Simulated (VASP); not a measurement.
# SnSe2 (Fm-3m) in VASP: a series of runs

The runs below take SnSe2 through single point, with PBE-based screened hybrid with 10 % exact exchange, PBE-based global hybrid with 5 % exact exchange.

All numbers are computed with VASP 6.6.1; they aren't measurements. Logs are shortened: lines on timing, memory, paths and dates and some standing lists are left out, and cuts for length are marked.

## Step 1: The cell of the first run

The structure is cubic, space group Fm-3m (No. 225). The conventional cell has a = 6.814 Å, b = 6.814 Å, c = 6.814 Å, α = 90.00°, β = 90.00°, γ = 90.00°. Sn (site symmetry m-3m) has 8 Se at 2.95 Å within 3.9 Å. Within 3.9 Å of Se (site symmetry -43m) lie 4 Sn at 2.95 Å and 6 Se at 3.41 Å.

## Step 2: Single point, PBE-based screened hybrid with 10 % exact exchange

Input file POSCAR:

```
SnSe2
1.0
    0.0000000000      3.4068553633      3.4068553633
    3.4068553633      0.0000000000      3.4068553633
    3.4068553633      3.4068553633      0.0000000000
Sn Se
1 2
Direct
    0.0000000000      0.0000000000      0.0000000000
    0.2500000000      0.2500000000      0.2500000000
    0.7500000000      0.7500000000      0.7500000000
```

Input file INCAR.step1:

```
ALGO = Normal
EDIFF = 1E-5
ENCUT = 520
GGA = PE
ISIF = 2
ISMEAR = -1
LASPH = T
LREAL = F
LWAVE = T
NBANDS = 20
NELM = 80
PREC = Accurate
SIGMA = 0.02
```

Input file INCAR.step2:

```
AEXX = 0.1
ALGO = Normal
EDIFF = 1E-6
ENCUT = 520
GGA = PE
HFSCREEN = 0.5
ISIF = 2
ISMEAR = -1
ISTART = 1
LASPH = T
LCHARG = T
LELF = T
LHFCALC = T
LREAL = F
LVHAR = T
LWAVE = F
NBANDS = 20
NELM = 80
PREC = Accurate
PRECFOCK = Normal
SIGMA = 0.02
```

Input file KPOINTS:

```
k-points
0
Gamma
  4 4 4
```

Potentials or basis: VASP PAW PBE potentials, release 64 (Sn_d, Se).

The run is started by

```
$ cat potpaw_PBE.64/Sn_d/POTCAR potpaw_PBE.64/Se/POTCAR > POTCAR
$ cp INCAR.step1 INCAR
$ mpirun -np 1 vasp_std > vasp.out
$ cp INCAR.step2 INCAR
$ mpirun -np 1 vasp_std > vasp.out
```

OUTCAR:

```text
AEXX = 0.1
   EDIFF = 1E-6
   ENCUT = 520
   GGA = PE
   HFSCREEN = 0.5
   ISIF = 2
   ISMEAR = -1
   ISTART = 1
   LASPH = T
   LHFCALC = T
   LREAL = F
   NELM = 80
   PREC = Accurate
   PRECFOCK = Normal

 ion  position               nearest neighbor table
   1  0.000  0.000  0.000-   3 2.95   3 2.95   3 2.95   2 2.95   3 2.95   2 2.95   2 2.95   2 2.95

   2  0.250  0.250  0.250-   1 2.95   1 2.95   1 2.95   1 2.95
   3  0.750  0.750  0.750-   1 2.95   1 2.95   1 2.95   1 2.95

  LATTYP: Found a face centered cubic cell.
 ALAT       =     6.8137107266

  Lattice vectors:

 A1 = (   0.0000000000,   3.4068553633,   3.4068553633)
 A2 = (   3.4068553633,   0.0000000000,   3.4068553633)
 A3 = (   3.4068553633,   3.4068553633,   0.0000000000)

Analysis of symmetry for initial positions (statically):
=====================================================================
 Subroutine PRICEL returns:
 Original cell was already a primitive cell.

 Routine SETGRP: Setting up the symmetry group for a
 face centered cubic supercell.

 Subroutine GETGRP returns: Found 48 space group operations
 (whereof 48 operations were pure point group operations)
 out of a pool of 48 trial point group operations.

The static configuration has the point symmetry O_h .

Analysis of symmetry for dynamics (positions and initial velocities):
=====================================================================
 Subroutine PRICEL returns:
 Original cell was already a primitive cell.

 Routine SETGRP: Setting up the symmetry group for a
 face centered cubic supercell.

 Subroutine GETGRP returns: Found 48 space group operations
 (whereof 48 operations were pure point group operations)
 out of a pool of 48 trial point group operations.

The dynamic configuration has the point symmetry O_h .

 Subroutine INISYM returns: Found 48 space group operations
 (whereof 48 operations are pure point group operations),
 and found     1 'primitive' translations

----------------------------------------------------------------------------------------

                                     Primitive cell

  volume of cell :      79.0844

  direct lattice vectors                    reciprocal lattice vectors
[... 74 lines left out ...]
   EDIFFG = 0.1E-04   stopping-criterion for IOM
   NSW    =      0    number of steps for IOM
   IBRION =     -1    ionic relax: 0-MD 1-quasi-New 2-CG
   NFREE  =      0    steps in history (QN), initial steepest desc. (CG)
   ISIF   =      2    stress and relaxation
   ISYM   =      3    0-nonsym 1-usesym 2-fastsym
   POTIM  = 0.5000    time-step for ionic-motion
   TEBEG  =    0.0;   TEEND  =   0.0 temperature during run
   PSTRESS=    0.0 pullay stress
   NELECT =      26.0000    total number of electrons
   NUPDOWN=      -1.0000    fix difference up-down
   EMIN   =  10.00;   EMAX   =-10.00  energy-range for DOS
   EFERMI =   0.00;   METHOD = LEGACY
   ISMEAR =    -1;   SIGMA  =   0.02  broadening in eV -4-tet -1-fermi 0-gaus
   EFERMI_NEDOS =   21; number of points for ismear=-14 and -15
   IALGO  =     38    algorithm
   IMIX   =      1    mixing-type and parameters
     AMIX     =   0.40;   BMIX     =  1.00
     AMIX_MAG =   1.60;   BMIX_MAG =  1.00
  volume/ion in A,a.u.               =      26.36       177.90
  Fermi-wavevector in a.u.,A,eV,Ry     =   1.129888  2.135180 17.369851  1.276648
  Thomas-Fermi vector in A             =   2.266583
   LORBIT       =      0    0 simple, 1 ext, 2 COOP (PROOUT), +10 PAW based schemes
   GGA     = PE    functional components
   LHFCALC =     T    Hartree Fock is set to
   PRECFOCK=normal    Normal, Fast or Accurate (Low or Medium for compatibility)
   ENCUT4O =  -1.0   cutoff for four orbital integrals eV
   NKREDX  =     1    reduce k-point grid by
   NKREDY  =     1    reduce k-point grid by
   NKREDZ  =     1    reduce k-point grid by
   AEXX    =    0.1000 exact exchange contribution
   HFSCREEN=    0.5000 screening length (either q_TF or 0.3 A-1)
   HFSCREENC=   0.5000 screening length for correlation (either q_TF or 0.3 A-1)
   ENCUTFOCK=  -1.0 apply spherical cutoff to Coloumb kernel
   IVDW    =     0    specifies the selected vdW correction
   LEPSILON=     F    determine dielectric tensor
   LRPA    =     F    only Hartree local field effects (RPA)
 non-spin polarized calculation
  energy-cutoff  :      520.00
  volume of cell :       79.08
 maximum number of plane-waves:      2148
  NGX = 28; NGY = 28; NGZ = 28

 number of electron      26.0000002 magnetization

 Free energy of the ion-electron system (eV)
  ---------------------------------------------------
  ext. energy  EPLUGINS =         0.00000000
  ---------------------------------------------------
  free energy    TOTEN  =       -10.94456263 eV

  energy without entropy =      -10.93008590  energy(sigma->0) =      -10.93732426

 E-fermi :   4.4893     XC(G=0):  -8.9809

 val. band max:        4.4732928804   @ k =  -0.2500   0.2500   0.0000
 cond. band min:       4.5005040198   @ k =   0.5000   0.2500   0.0000
 fundamental gap:      0.0272111394
 Fermi energy:         4.4892881354

 k-point     1 :       0.0000    0.0000    0.0000
  band No.  band energies     occupation
      1     -17.7131      2.00000
      2     -17.7131      2.00000
      3     -17.7131      2.00000
      4     -17.6946      2.00000
      5     -17.6946      2.00000
      6      -9.9551      2.00000
[... 173 lines left out ...]
     19      13.5677      0.00000
     20      13.5677      0.00000

------------------------ aborting loop because EDIFF is reached ----------------------------------------

  FORCE on cell =-STRESS in cart. coord.  units (eV):
  Direction    XX          YY          ZZ          XY          YZ          ZX
  --------------------------------------------------------------------------------------
  -------------------------------------------------------------------------------------
  Total        0.4442039      0.4442039      0.4442039      0.0000000      0.0000000     -0.0000000
  in kB        8.9991574      8.9991574      8.9991574      0.0000000      0.0000000     -0.0000000
  external PRESSURE =       8.9991574 kB  Pullay stress =       0.0000000 kB

 VOLUME and BASIS-vectors are now :
 -----------------------------------------------------------------------------
  energy-cutoff  :      520.00
  volume of cell :       79.08
      direct lattice vectors                 reciprocal lattice vectors
     0.000000000  3.406855363  3.406855363    -0.146762908  0.146762908  0.146762908
     3.406855363  0.000000000  3.406855363     0.146762908 -0.146762908  0.146762908
     3.406855363  3.406855363  0.000000000     0.146762908  0.146762908 -0.146762908

 POSITION                                       TOTAL-FORCE (eV/Angst)
 -----------------------------------------------------------------------------------
      0.00000      0.00000      0.00000         0.000000      0.000000      0.000000
      1.70343      1.70343      1.70343         0.000000      0.000000     -0.000000
      5.11028      5.11028      5.11028        -0.000000     -0.000000     -0.000000
 -----------------------------------------------------------------------------------
    total drift:                                0.000001      0.000003      0.000001

  FREE ENERGIE OF THE ION-ELECTRON SYSTEM (eV)
  ---------------------------------------------------
  free  energy   TOTEN  =       -10.9445626259 eV

  energy  without entropy=      -10.9300858976  energy(sigma->0) =      -10.93732426
```

It took 13 min on 1 thread of Intel Xeon Platinum 8488C (Sapphire Rapids), shared host; peak memory 0.32 GiB.

What came out:

* Free energy: -10.9446 eV
* Pressure: 0.9 GPa
* Band gap on the k mesh: zero (bands 13 and 14 overlap by 1.91 eV)

Caveat: the k points lie up to 0.40 Å⁻¹ apart, too coarse for converged energies and pressures of a metal; the structure was generated, so it needn't be the stable form of SnSe2; the PAW data sets were made with another functional, which shifts forces and pressure a little; spin-orbit coupling is left out, which moves the levels of the heavy elements.

## Step 3: Single point, PBE-based global hybrid with 5 % exact exchange

POSCAR is that of step 2.

Changes to INCAR.step1 since step 2:

```diff
@@ -7,2 +7,3 @@
 LASPH = T
+LCHARG = F
 LREAL = F
```

Input file INCAR.step2:

```
AEXX = 0.05
ALGO = Normal
EDIFF = 1E-7
ENCUT = 520
GGA = PE
ISIF = 2
ISMEAR = -1
ISTART = 1
LASPH = T
LCHARG = F
LHFCALC = T
LREAL = F
LWAVE = F
NBANDS = 20
NELM = 80
PREC = Accurate
PRECFOCK = Normal
SIGMA = 0.02
```

KPOINTS is that of step 2.

Potentials or basis: VASP PAW PBE potentials, release 64 (Sn_d, Se).

The run is started by

```
$ cat potpaw_PBE.64/Sn_d/POTCAR potpaw_PBE.64/Se/POTCAR > POTCAR
$ cp INCAR.step1 INCAR
$ mpirun -np 1 vasp_std > vasp.out
$ cp INCAR.step2 INCAR
$ mpirun -np 1 vasp_std > vasp.out
```

OUTCAR:

```text
AEXX = 0.05
   EDIFF = 1E-7
   ENCUT = 520
   GGA = PE
   ISIF = 2
   ISMEAR = -1
   ISTART = 1
   LASPH = T
   LHFCALC = T
   LREAL = F
   NELM = 80
   PREC = Accurate
   PRECFOCK = Normal

 ion  position               nearest neighbor table
   1  0.000  0.000  0.000-   3 2.95   3 2.95   3 2.95   2 2.95   3 2.95   2 2.95   2 2.95   2 2.95

   2  0.250  0.250  0.250-   1 2.95   1 2.95   1 2.95   1 2.95
   3  0.750  0.750  0.750-   1 2.95   1 2.95   1 2.95   1 2.95

  LATTYP: Found a face centered cubic cell.
[... 366 lines left out ...]

  FORCE on cell =-STRESS in cart. coord.  units (eV):
  Direction    XX          YY          ZZ          XY          YZ          ZX
  --------------------------------------------------------------------------------------
  -------------------------------------------------------------------------------------
  Total        0.4082863      0.4082863      0.4082863      0.0000000     -0.0000000      0.0000000
  in kB        8.2715015      8.2715015      8.2715015      0.0000000     -0.0000000      0.0000000
  external PRESSURE =       8.2715015 kB  Pullay stress =       0.0000000 kB

 VOLUME and BASIS-vectors are now :
 -----------------------------------------------------------------------------
  energy-cutoff  :      520.00
  volume of cell :       79.08
      direct lattice vectors                 reciprocal lattice vectors
     0.000000000  3.406855363  3.406855363    -0.146762908  0.146762908  0.146762908
     3.406855363  0.000000000  3.406855363     0.146762908 -0.146762908  0.146762908
     3.406855363  3.406855363  0.000000000     0.146762908  0.146762908 -0.146762908

 POSITION                                       TOTAL-FORCE (eV/Angst)
 -----------------------------------------------------------------------------------
      0.00000      0.00000      0.00000        -0.000000     -0.000000     -0.000000
      1.70343      1.70343      1.70343         0.000000     -0.000000      0.000000
      5.11028      5.11028      5.11028        -0.000000      0.000000      0.000000
 -----------------------------------------------------------------------------------
    total drift:                                0.000000     -0.000000      0.000000

  FREE ENERGIE OF THE ION-ELECTRON SYSTEM (eV)
  ---------------------------------------------------
  free  energy   TOTEN  =       -11.2219226495 eV

  energy  without entropy=      -11.2137452613  energy(sigma->0) =      -11.21783396
```

Run time: 26 min. Hardware: 1 thread of Intel Xeon Platinum 8488C (Sapphire Rapids), shared host; peak memory 0.23 GiB.

What came out:

```yaml
Free_energy: -11.2219 eV
Pressure: 0.8 GPa
Band_gap_on_the_k_mesh: zero (bands 13 and 14 overlap by 2.06 eV)
```

Caveat: the k points lie up to 0.40 Å⁻¹ apart, too coarse for converged energies and pressures of a metal; the structure was generated, so it needn't be the stable form of SnSe2; the PAW data sets were made with another functional, which shifts forces and pressure a little; spin-orbit coupling is left out, which moves the levels of the heavy elements.

The gap in the log of VASP goes by the Fermi energy; the results here count the filled bands.